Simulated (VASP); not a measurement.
# P in VASP: single point with PBEsol+D3(BJ)

Aim: the single point of P with PBEsol+D3(BJ).

Program: VASP 6.6.1. These are calculated values, not measurements. Logs are shortened: lines on timing, memory, paths and dates and some standing lists are left out, and cuts for length are marked.

**1. The cell of the first run**

The cell holds a slab with vacuum, 4 atoms: a = 3.181 Å, b = 4.434 Å, c = 25.883 Å, α = 90.00°, β = 90.00°, γ = 90.00°.

**2. Single point, PBEsol+D3(BJ)**

The input, INCAR:

```
SYSTEM = P
PREC = Accurate
ENCUT = 400
EDIFF = 1E-6
ISMEAR = 0
SIGMA = 0.04
LREAL = .False.
LASPH = .True.
NELM = 120
ALGO = Normal
ISIF = 2
LWAVE = .False.
LCHARG = .False.
LDIPOL = .True.
IDIPOL = 3
DIPOL = 0.5 0.5 0.682
GGA = PS
IVDW = 12
NBANDS = 18
GGA_COMPAT = .False.
NELMDL = -8
```

The input, KPOINTS:

```
regular mesh
0
Gamma
  12 9 1
  0 0 0
```

The input, POSCAR:

```
P
1.0
    3.1806759268      0.0000000000      0.0000000000
    0.0000000000      4.4336694738      0.0000000000
    0.0000000000      0.0000000000     25.8832854534
P
4
Direct
    0.0000000000      0.5792333358      0.6404847586
    0.5000000000      0.9207666642      0.6404847586
    0.5000000000      0.0816714664      0.7232545368
    0.0000000000      0.4183285336      0.7232545368
```

Potentials or basis: VASP PAW PBE potentials, release 64 (P).

Started as:

```sh
$ cat potpaw_PBE.64/P/POTCAR > POTCAR
$ mpirun -np 1 vasp_std > vasp.out
```

OUTCAR:

```text
SYSTEM = P
   PREC = Accurate
   ENCUT = 400
   EDIFF = 1E-6
   ISMEAR = 0
   LREAL = .False.
   LASPH = .True.
   NELM = 120
   ISIF = 2
   GGA = PS
   IVDW = 12
   NELMDL = -8
 IVDW          = 12

 ion  position               nearest neighbor table
   1  0.000  0.579  0.640-   2 2.20   2 2.20   4 2.26
   2  0.500  0.921  0.640-   1 2.20   1 2.20   3 2.26
   3  0.500  0.082  0.723-   4 2.18   4 2.18   2 2.26
   4  0.000  0.418  0.723-   3 2.18   3 2.18   1 2.26

  LATTYP: Found a simple orthorhombic cell.
 ALAT       =     3.1806759268
 B/A-ratio  =     1.3939393940
 C/A-ratio  =     8.1376682344

  Lattice vectors:

 A1 = (   3.1806759268,   0.0000000000,   0.0000000000)
 A2 = (   0.0000000000,   4.4336694738,   0.0000000000)
 A3 = (   0.0000000000,   0.0000000000,  25.8832854534)

Analysis of symmetry for initial positions (statically):
=====================================================================
 Subroutine PRICEL returns:
 Original cell was already a primitive cell.

 Routine SETGRP: Setting up the symmetry group for a
 simple orthorhombic supercell.

 Subroutine GETGRP returns: Found  4 space group operations
 (whereof  2 operations were pure point group operations)
 out of a pool of  8 trial point group operations.

The static configuration has the point symmetry C_1h.
 The point group associated with its full space group is C_2v.

Analysis of symmetry for dynamics (positions and initial velocities):
=====================================================================
 Subroutine PRICEL returns:
 Original cell was already a primitive cell.

 Routine SETGRP: Setting up the symmetry group for a
 simple orthorhombic supercell.

 Subroutine GETGRP returns: Found  4 space group operations
 (whereof  2 operations were pure point group operations)
 out of a pool of  8 trial point group operations.

The dynamic configuration has the point symmetry C_1h.
 The point group associated with its full space group is C_2v.

 Subroutine INISYM returns: Found  4 space group operations
 (whereof  2 operations are pure point group operations),
 and found     1 'primitive' translations

----------------------------------------------------------------------------------------

                                     Primitive cell

  volume of cell :     365.0078

  direct lattice vectors                    reciprocal lattice vectors
     3.180675927  0.000000000  0.000000000     0.314398582  0.000000000  0.000000000
     0.000000000  4.433669474  0.000000000     0.000000000  0.225546809  0.000000000
     0.000000000  0.000000000 25.883285453     0.000000000  0.000000000  0.038634972

  length of vectors
     3.180675927  4.433669474 25.883285453     0.314398582  0.225546809  0.038634972

  position of ions in fractional coordinates (direct lattice)
     0.000000000  0.579233336  0.640484759
     0.500000000  0.920766664  0.640484759
     0.500000000  0.081671466  0.723254537
     0.000000000  0.418328534  0.723254537

  ion indices of the primitive-cell ions
   primitive index   ion index
                 1           1
                 2           2
                 3           3
                 4           4

----------------------------------------------------------------------------------------

 KPOINTS: regular mesh

Automatic generation of k-mesh.
 Grid dimensions read from file:
 generate k-points for:   12    9    1

 Generating k-lattice:

  Cartesian coordinates                     Fractional coordinates (reciprocal lattice)
     0.026199882  0.000000000  0.000000000     0.083333333  0.000000000  0.000000000
     0.000000000  0.025060757  0.000000000     0.000000000  0.111111111  0.000000000
     0.000000000  0.000000000  0.038634972     0.000000000  0.000000000  1.000000000

  Length of vectors
     0.026199882  0.025060757  0.038634972

  Shift w.r.t. Gamma in fractional coordinates (k-lattice)
     0.000000000  0.000000000  0.000000000

 Subroutine IBZKPT returns following result:
 ===========================================

 Found     35 irreducible k-points:

 Following reciprocal coordinates:
            Coordinates               Weight
  0.000000  0.000000  0.000000      1.000000
  0.083333  0.000000  0.000000      2.000000
  0.166667  0.000000  0.000000      2.000000
  0.250000  0.000000  0.000000      2.000000
  0.333333  0.000000  0.000000      2.000000
  0.416667  0.000000  0.000000      2.000000
[... 16 lines left out ...]
  0.083333  0.333333  0.000000      4.000000
  0.166667  0.333333  0.000000      4.000000
 [... further k-points ...]
   k-points           NKPTS =     35   k-points in BZ     NKDIM =     35   number of bands    NBANDS=     18
   number of dos      NEDOS =    301   number of ions     NIONS =      4
   total plane-waves  NPLWV = 129600
   dimension x,y,z NGX =    24 NGY =   30 NGZ =  180
   dimension x,y,z NGXF=    48 NGYF=   60 NGZF=  360
   ions per type =               4
   NGX,Y,Z   is equivalent  to a cutoff of  12.54, 11.25, 11.56 a.u.
   NGXF,Y,Z  is equivalent  to a cutoff of  25.09, 22.50, 23.12 a.u.
 SYSTEM =  P
   PREC   = accura    normal or accurate (medium, high low for compatibility)
   ISTART =      0    job   : 0-new  1-cont  2-samecut
   ICHARG =      2    charge: 1-file 2-atom 10-const
   ISPIN  =      1    spin polarized calculation?
   LNONCOLLINEAR =      F non collinear calculations
   LSORBIT =      F    spin-orbit coupling
   LASPH  =      T    aspherical Exc in radial PAW
   ENCUT  =  400.0 eV  29.40 Ry    5.42 a.u.   5.19  7.23 42.21*2*pi/ulx,y,z
   NELM   =    120;   NELMIN=  2; NELMDL= -8     # of ELM steps
   EDIFF  = 0.1E-05   stopping-criterion for ELM
   LREAL  =      F    real-space projection
[... 7 lines left out ...]
   TEBEG  =    0.0;   TEEND  =   0.0 temperature during run
   PSTRESS=    0.0 pullay stress
   NELECT =      20.0000    total number of electrons
   NUPDOWN=      -1.0000    fix difference up-down
   EMIN   =  10.00;   EMAX   =-10.00  energy-range for DOS
   EFERMI =   0.00;   METHOD = LEGACY
   ISMEAR =     0;   SIGMA  =   0.04  broadening in eV -4-tet -1-fermi 0-gaus
   EFERMI_NEDOS =   21; number of points for ismear=-14 and -15
   IALGO  =     38    algorithm
   IMIX   =      4    mixing-type and parameters
     AMIX     =   0.40;   BMIX     =  1.00
     AMIX_MAG =   1.60;   BMIX_MAG =  1.00
  volume/ion in A,a.u.               =      91.25       615.80
  Fermi-wavevector in a.u.,A,eV,Ry     =   0.621800  1.175032  5.260493  0.386635
  Thomas-Fermi vector in A             =   1.681432
   LORBIT       =      0    0 simple, 1 ext, 2 COOP (PROOUT), +10 PAW based schemes
   GGA     = PS    functional components
   LHFCALC =     F    Hartree Fock is set to
   AEXX    =    0.0000 exact exchange contribution
   IVDW    =    12    specifies the selected vdW correction
   LEPSILON=     F    determine dielectric tensor
   LRPA    =     F    only Hartree local field effects (RPA)
 non-spin polarized calculation
 Gauss-broadening in eV      SIGMA  =   0.04
  energy-cutoff  :      400.00
  volume of cell :      365.01
 maximum number of plane-waves:      6668
 NGX is ok and might be reduce to    24

 dipolmoment           0.000000      0.000000     -0.000203 electrons x Angstroem

 number of electron      20.0000001 magnetization

 dipolmoment           0.000000      0.000000      0.000309 electrons x Angstroem

 Free energy of the ion-electron system (eV)
  ---------------------------------------------------
  ext. energy  EPLUGINS =         0.00000000
  ---------------------------------------------------
  free energy    TOTEN  =       -22.78639478 eV

  energy without entropy =      -22.78639478  energy(sigma->0) =      -22.78639478

 E-fermi :  -2.3848     XC(G=0):  -2.4564

 val. band max:       -2.6265051679   @ k =   0.0833   0.0000   0.0000
 cond. band min:      -2.1913705806   @ k =   0.0000   0.0000   0.0000
 fundamental gap:      0.4351345872
 Fermi energy:        -2.3847529517

 k-point     1 :       0.0000    0.0000    0.0000
  band No.  band energies     occupation
      1     -18.0034      2.00000
      2     -15.4583      2.00000
      3     -11.5871      2.00000
      4      -8.6388      2.00000
      5      -7.6064      2.00000
      6      -7.2531      2.00000
[... 10 lines left out ...]
     17       2.3983      0.00000
     18       2.6796      0.00000

 k-point     2 :       0.0833    0.0000    0.0000
  band No.  band energies     occupation
      1     -17.9126      2.00000
      2     -15.3648      2.00000
      3     -11.6051      2.00000
      4      -8.5651      2.00000
      5      -7.5238      2.00000
      6      -7.2775      2.00000
[... 10 lines left out ...]
     17       2.5031      0.00000
     18       2.7677      0.00000

 k-point     3 :       0.1667    0.0000    0.0000
  band No.  band energies     occupation
      1     -17.6413      2.00000
      2     -15.0851      2.00000
      3     -11.7240      2.00000
      4      -8.3500      2.00000
      5      -7.5544      2.00000
      6      -7.2796      2.00000
[... 10 lines left out ...]
     17       2.3849      0.00000
     18       2.8122      0.00000

 k-point     4 :       0.2500    0.0000    0.0000
  band No.  band energies     occupation
      1     -17.1929      2.00000
      2     -14.6207      2.00000
      3     -12.1240      2.00000
      4      -8.4928      2.00000
      5      -8.0174      2.00000
      6      -7.9830      2.00000
[... 375 lines left out ...]
      4     -10.4419      2.00000
      5      -6.7325      2.00000
      6      -5.2414      2.00000
[... 10 lines left out ...]
     17       2.6555      0.00000
     18       2.9791      0.00000

 k-point    23 :       0.0833    0.3333    0.0000
  band No.  band energies     occupation
      1     -17.3287      2.00000
      2     -15.9813      2.00000
      3     -11.8857      2.00000
      4     -10.3819      2.00000
      5      -6.6706      2.00000
      6      -6.1912      2.00000
[... 10 lines left out ...]
     17       2.7549      0.00000
     18       3.0372      0.00000

 k-point    24 :       0.1667    0.3333    0.0000
  band No.  band energies     occupation
      1     -17.0622      2.00000
      2     -15.7193      2.00000
      3     -11.7821      2.00000
      4     -10.2307      2.00000
      5      -7.4592      2.00000
      6      -6.6341      2.00000
[... 10 lines left out ...]
     17       3.0462      0.00000
     18       3.0522      0.00000

 [... further k-points ...]

------------------------ aborting loop because EDIFF is reached ----------------------------------------

 vacuum level on the upper side and lower side of the slab       (xc-potential included)        -0.005        -0.008

 Edisp (eV)   -0.71754

 E8    (eV) :    -0.4454

  FORCE on cell =-STRESS in cart. coord.  units (eV):
  Direction    XX          YY          ZZ          XY          YZ          ZX
  --------------------------------------------------------------------------------------
  -------------------------------------------------------------------------------------
  Total       2.48578    -0.29920    -0.79467     0.00000     0.00000     0.00000
  in kB      10.91118    -1.31333    -3.48817     0.00000     0.00000     0.00000
  external pressure =        2.04 kB  Pullay stress =        0.00 kB

 VOLUME and BASIS-vectors are now :
 -----------------------------------------------------------------------------
  energy-cutoff  :      400.00
  volume of cell :      365.01
      direct lattice vectors                 reciprocal lattice vectors
     3.180675927  0.000000000  0.000000000     0.314398582  0.000000000  0.000000000
     0.000000000  4.433669474  0.000000000     0.000000000  0.225546809  0.000000000
     0.000000000  0.000000000 25.883285453     0.000000000  0.000000000  0.038634972

 POSITION                                       TOTAL-FORCE (eV/Angst)
 -----------------------------------------------------------------------------------
      0.00000      2.56813     16.57785         0.000000      0.170727      0.183177
      1.59034      4.08238     16.57785         0.000000     -0.170727      0.183177
      1.59034      0.36210     18.72020         0.000000     -0.121466     -0.183177
      0.00000      1.85473     18.72020         0.000000      0.121466     -0.183177
 -----------------------------------------------------------------------------------
    total drift:                               -0.000000      0.000000     -0.000002

  FREE ENERGIE OF THE ION-ELECTRON SYSTEM (eV)
  ---------------------------------------------------
  free  energy   TOTEN  =       -23.5039328560 eV

  energy  without entropy=      -23.5039328560  energy(sigma->0) =      -23.50393286

 vacuum level on the upper side and lower side of the slab         2.264         2.260
```

It took 3.8 min on 1 thread of Intel Xeon (Emerald Rapids), shared host; peak memory 0.4 GiB.

What came out:

* Free energy: -23.5039 eV
* Largest force: 0.250 eV/Å
* Band gap on the k mesh: 0.44 eV (least direct gap 0.45 eV)
* Dispersion energy per atom: -0.179 eV

Forces on the atoms (eV/Å):
```
P    0.000  0.171  0.183
P    0.000 -0.171  0.183
P    0.000 -0.121 -0.183
P    0.000  0.121 -0.183
```

Caveat: the PAW data sets were made with another functional, which shifts forces and pressure a little.
